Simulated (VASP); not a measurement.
# AlCo (P4/mmm) in VASP: a series of runs, part 3 of 3

VASP 6.6.1. The steps go on from the part before.

## Step 4: Single point, PBEsol

This run uses another cell than the first one, of the same volume but with other edges.

Input file INCAR:

```
SYSTEM = AlCo
  PREC = Accurate
  ENCUT = 520
  EDIFF = 1E-6
  ISMEAR = 0
  SIGMA = 0.15
  LREAL = .False.
  LASPH = .True.
  NELM = 80
  ALGO = Fast
  ISIF = 2
  LWAVE = .False.
  LCHARG = .False.
  GGA = PS
  NBANDS = 13
```

Input file KPOINTS:

```
Automatic mesh
0
Gamma
  24 24 24
  0 0 0
```

Input file POSCAR:

```
AlCo
1.0
    3.2584369815      0.0000000000      0.0000000000
    0.0000000000      3.2584369815      0.0000000000
    0.0000000000      0.0000000000      2.1179840380
Al Co
1 1
Direct
    0.0000000000      0.0000000000      0.0000000000
    0.5000000000      0.5000000000      0.5000000000
```

Potentials or basis: VASP PAW PBE potentials, release 64 (Al, Co).

Command:

```
cat potpaw_PBE.64/Al/POTCAR potpaw_PBE.64/Co/POTCAR > POTCAR
mpirun -np 1 vasp_std > vasp.out
```

OUTCAR:

```text
SYSTEM = AlCo
   PREC = Accurate
   ENCUT = 520
   EDIFF = 1E-6
   ISMEAR = 0
   LREAL = .False.
   LASPH = .True.
   NELM = 80
   ISIF = 2
   GGA = PS

 ion  position               nearest neighbor table
   1  0.000  0.000  0.000-   2 2.54   2 2.54   2 2.54   2 2.54   2 2.54   2 2.54   2 2.54   2 2.54

   2  0.500  0.500  0.500-   1 2.54   1 2.54   1 2.54   1 2.54   1 2.54   1 2.54   1 2.54   1 2.54

  LATTYP: Found a simple tetragonal cell.
 ALAT       =     3.2584369815
 C/A-ratio  =     0.6500000000

  Lattice vectors:

 A1 = (   3.2584369815,   0.0000000000,   0.0000000000)
 A2 = (   0.0000000000,   3.2584369815,   0.0000000000)
 A3 = (   0.0000000000,   0.0000000000,   2.1179840380)

Analysis of symmetry for initial positions (statically):
=====================================================================
 Subroutine PRICEL returns:
 Original cell was already a primitive cell.

 Routine SETGRP: Setting up the symmetry group for a
 simple tetragonal supercell.

 Subroutine GETGRP returns: Found 16 space group operations
 (whereof 16 operations were pure point group operations)
 out of a pool of 16 trial point group operations.

The static configuration has the point symmetry D_4h.

Analysis of symmetry for dynamics (positions and initial velocities):
=====================================================================
 Subroutine PRICEL returns:
 Original cell was already a primitive cell.

 Routine SETGRP: Setting up the symmetry group for a
 simple tetragonal supercell.

 Subroutine GETGRP returns: Found 16 space group operations
 (whereof 16 operations were pure point group operations)
 out of a pool of 16 trial point group operations.

The dynamic configuration has the point symmetry D_4h.

 Subroutine INISYM returns: Found 16 space group operations
 (whereof 16 operations are pure point group operations),
 and found     1 'primitive' translations

----------------------------------------------------------------------------------------

                                     Primitive cell

  volume of cell :      22.4875

[... 115 lines left out ...]
   AEXX    =    0.0000 exact exchange contribution
   IVDW    =     0    specifies the selected vdW correction
   LEPSILON=     F    determine dielectric tensor
   LRPA    =     F    only Hartree local field effects (RPA)
 non-spin polarized calculation
 RMM-DIIS sequential band-by-band and
 Gauss-broadening in eV      SIGMA  =   0.15
  energy-cutoff  :      520.00
  volume of cell :       22.49
 maximum number of plane-waves:       624
   NGX = 13   NGY = 13   NGZ =  7

 number of electron      12.0000001 magnetization

 Free energy of the ion-electron system (eV)
  ---------------------------------------------------
  ext. energy  EPLUGINS =         0.00000000
  ---------------------------------------------------
  free energy    TOTEN  =       -10.69994624 eV

  energy without entropy =      -10.67007891  energy(sigma->0) =      -10.68501257

 E-fermi :  10.8806     XC(G=0): -12.4872

 val. band max:       10.8803701521   @ k =   0.4167   0.0000   0.4583
 cond. band min:      10.8807688468   @ k =   0.4583   0.2917   0.2917
 fundamental gap:      0.0003986947
 Fermi energy:        10.8806095116

 k-point     1 :       0.0000    0.0000    0.0000
  band No.  band energies     occupation
      1      -0.5162      2.00000
      2       6.8288      2.00000
      3       7.5269      2.00000
      4       9.0776      2.00000
      5      11.0746      0.06742
      6      11.0746      0.06742
      7      12.2087      0.00000
      8      12.2087      0.00000
      9      16.3553      0.00000
     10      17.7773      0.00000
     11      26.5600      0.00000
     12      27.1262      0.00000
     13      27.1262      0.00000
[... 354 lines left out ...]
  band No.  band energies     occupation
      1       2.1922      2.00000
      2       3.7685      2.00000
      3       7.0988      2.00000
      4       7.9982      2.00000
      5       9.9507      2.00000
      6      10.9921      0.29310
      7      11.0860      0.05283
      8      15.7627      0.00000
      9      16.5070      0.00000
     10      18.1661      0.00000
     11      23.1476      0.00000
     12      26.2722      0.00000
     13      32.6087      0.00000

 [... further k-points ...]
[... 5 lines left out ...]
  --------------------------------------------------------------------------------------
  -------------------------------------------------------------------------------------
  Total       -1.4568312     -1.4568312     17.0458971      0.0000000     -0.0000000      0.0000000
  in kB     -103.7954861   -103.7954861   1214.4764839      0.0000000     -0.0000000      0.0000000
  external PRESSURE =     335.6285039 kB  Pullay stress =       0.0000000 kB

 VOLUME and BASIS-vectors are now :
 -----------------------------------------------------------------------------
  energy-cutoff  :      520.00
  volume of cell :       22.49
      direct lattice vectors                 reciprocal lattice vectors
     3.258436982  0.000000000  0.000000000     0.306895608  0.000000000  0.000000000
     0.000000000  3.258436982  0.000000000     0.000000000  0.306895608  0.000000000
     0.000000000  0.000000000  2.117984038     0.000000000  0.000000000  0.472147090

 POSITION                                       TOTAL-FORCE (eV/Angst)
 -----------------------------------------------------------------------------------
      0.00000      0.00000      0.00000         0.000000      0.000000      0.000000
      1.62922      1.62922      1.05899         0.000000      0.000000      0.000000
 -----------------------------------------------------------------------------------
    total drift:                                0.000000     -0.000000     -0.000000

  FREE ENERGIE OF THE ION-ELECTRON SYSTEM (eV)
  ---------------------------------------------------
  free  energy   TOTEN  =       -10.6999462353 eV

  energy  without entropy=      -10.6700789057  energy(sigma->0) =      -10.68501257
```

stdout:

```text
POSCAR found type information on POSCAR AlCo
 POSCAR found :  2 types and       2 ions
 scaLAPACK will be used
 -----------------------------------------------------------------------------
|                                                                             |
|                                                                             |
|     You enforced a specific xc type in the INCAR file but a different       |
|     I HOPE YOU KNOW WHAT YOU ARE DOING!                                     |
|                                                                             |
 -----------------------------------------------------------------------------

 LDA part: xc-table for (Slater+PW92), standard interpolation
 POSCAR, INCAR and KPOINTS ok, starting setup
 FFT: planning ... GRIDC
 FFT: planning ... GRID_SOFT
 FFT: planning ... GRID
 WAVECAR not read
 entering main loop
```

Run time: 2 min. Hardware: 1 thread of AMD EPYC 9R45 (Zen 5), shared host; peak memory 0.42 GiB.

Results:

| Item | Value |
| --- | --- |
| Free energy | -10.6999 eV |
| Pressure | 33.6 GPa |
| Band gap on the k mesh | zero (bands 6 and 7 overlap by 3.41 eV) |

Caveat: the stress differs along the axes, from -10 to 121 GPa; the PAW data sets were made with another functional, which shifts forces and pressure a little; the run has no spin polarisation.

## Step 5: Single point, PBEsol

This run uses another cell than the first one, of the same volume but with other edges.

Input file INCAR:

```
ALGO = Fast
EDIFF = 1E-7
ENCUT = 520
GGA = PS
ISIF = 2
ISMEAR = 0
LASPH = T
LCHARG = F
LREAL = F
LWAVE = F
NBANDS = 13
NELM = 100
PREC = Accurate
SIGMA = 0.15
```

Input file KPOINTS:

```
k-points
0
Gamma
  24 24 24
```

Input file POSCAR:

```
AlCo
1.0
    2.4657555840      0.0000000000      0.0000000000
    0.0000000000      2.4657555840      0.0000000000
    0.0000000000      0.0000000000      3.6986333761
Al Co
1 1
Direct
    0.0000000000      0.0000000000      0.0000000000
    0.5000000000      0.5000000000      0.5000000000
```

Command:

```
cat potpaw_PBE.64/Al/POTCAR potpaw_PBE.64/Co/POTCAR > POTCAR
mpirun -np 1 vasp_std > vasp.out
```

Run time: 2.7 min. Hardware: 1 thread of AMD EPYC 9R45 (Zen 5), shared host; peak memory 0.42 GiB.

The run converged. Its results:

```
Free energy            : -12.3607 eV
Pressure               : 9.0 GPa
Band gap on the k mesh : zero (bands 6 and 7 overlap by 2.98 eV)
```

Stress tensor (GPa, compression positive):
```
 22.58   0.00   0.00
  0.00  22.58   0.00
  0.00   0.00 -18.29
```

Levels at points of the mesh, in eV from the Fermi level:
```
           k point  band 3  band 4  band 5  band 6  band 7  band 8  band 9  band 10
(0.00, 0.00, 0.00)   -2.75   -1.19   -0.39   -0.39    0.34    4.37   10.33    11.92
(0.50, 0.00, 0.00)   -3.11   -2.24   -0.69   -0.17    1.54    4.68    6.27     8.04
(0.50, 0.50, 0.00)   -2.15   -2.11   -0.35   -0.35    1.01    4.49    6.22     9.36
(0.00, 0.00, 0.50)   -2.66   -1.63   -0.50   -0.50    0.35    9.79   10.97    14.39
(0.50, 0.00, 0.50)   -3.04   -1.91   -1.08   -0.68   -0.27    2.28    3.29    15.55
(0.50, 0.50, 0.50)   -3.25   -0.50    1.02    2.20    3.92    3.92    4.10     4.10
```

Caveat: the stress differs along the axes, from -18 to 23 GPa; the PAW data sets were made with another functional, which shifts forces and pressure a little; the run has no spin polarisation. Spin polarisation is off, so any magnetic state and its effect on volume and gap are missing.

## Step 6: Overview

| cell | further INCAR settings | gap on the mesh (eV) | pressure (GPa) |
| --- | --- | --- | --- |
| a = 2.586, b = 2.586, c = 3.362 Å, 2 atoms | ALGO = Fast; EDIFF = 1e-06; NBANDS = 13 | none | 4.8 |
| a = 2.734, b = 2.734, c = 3.008 Å, 2 atoms | ALGO = Fast; EDIFF = 1e-06; NBANDS = 13 | none | 0.9 |
| a = 3.258, b = 3.258, c = 2.118 Å, 2 atoms | ALGO = Fast; EDIFF = 1e-06; NBANDS = 13 | none | 33.6 |
| a = 2.466, b = 2.466, c = 3.699 Å, 2 atoms | ALGO = Fast; EDIFF = 1e-07; NBANDS = 13 | none | 9.0 |

Alike in all rows: task single point; level PBEsol; potentials or basis VASP PAW PBE potentials, release 64 (Al, Co); no spin polarisation; k mesh 24 × 24 × 24; cutoff (eV) 520; smearing gaussian 0.15 eV.

Caveats: the PAW data sets were made with another functional, which shifts forces and pressure a little; the run has no spin polarisation; the stress differs along the axes, from -10 to 12 GPa (at least some runs); the stress differs along the axes, from -7 to 5 GPa (at least some runs); the stress differs along the axes, from -10 to 121 GPa (at least some runs); the stress differs along the axes, from -18 to 23 GPa (at least some runs).

Absolute energies hang on the potentials; compare differences alone.
